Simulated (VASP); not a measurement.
Input of a VASP 6.6.1 run:

The input INCAR:

```
SYSTEM = Sb
PREC = Accurate ; ENCUT = 600
EDIFF = 1E-6 ; ISMEAR = -1
SIGMA = 0.05 ; LREAL = .False.
LASPH = .True. ; NELM = 150
ALGO = Normal ; ISIF = 3
LWAVE = .False. ; LCHARG = .False.
MAGMOM = 0 0 0 ; LORBIT = 11
LSORBIT = .True. ; GGA_COMPAT = .False.
LORBMOM = .True. ; GGA = PE
IBRION = 2 ; NSW = 60
EDIFFG = -0.005
```

Contents of KPOINTS:

```
Automatic mesh
0
Gamma
  15 15 15
  0 0 0
```

File POSCAR:

```
Sb
1.0
    0.0000000000      2.4101422642      2.4101422642
    2.4101422642      0.0000000000      2.4101422642
    2.4101422642      2.4101422642      0.0000000000
Sb
1
Direct
    0.0000000000      0.0000000000      0.0000000000
```

Potentials or basis: VASP PAW PBE potentials, release 64 (Sb).

Command:

```bash
$ cat potpaw_PBE.64/Sb/POTCAR > POTCAR
$ mpirun -np 1 vasp_ncl > vasp.out
```

(1) Predict the relaxed cell.

(2) Predict the relaxed volume.

## Answers

(1) a = 3.389 Å, b = 3.389 Å, c = 3.389 Å, α = 60.00°, β = 60.00°, γ = 60.00°.

(2) 27.52 Å³/atom.

The PBE cell relaxation with spin-orbit coupling behind this needed 86 s of wall time on one MPI rank of AMD EPYC 9R45 (Zen 5). The host was shared, so the time is rough.
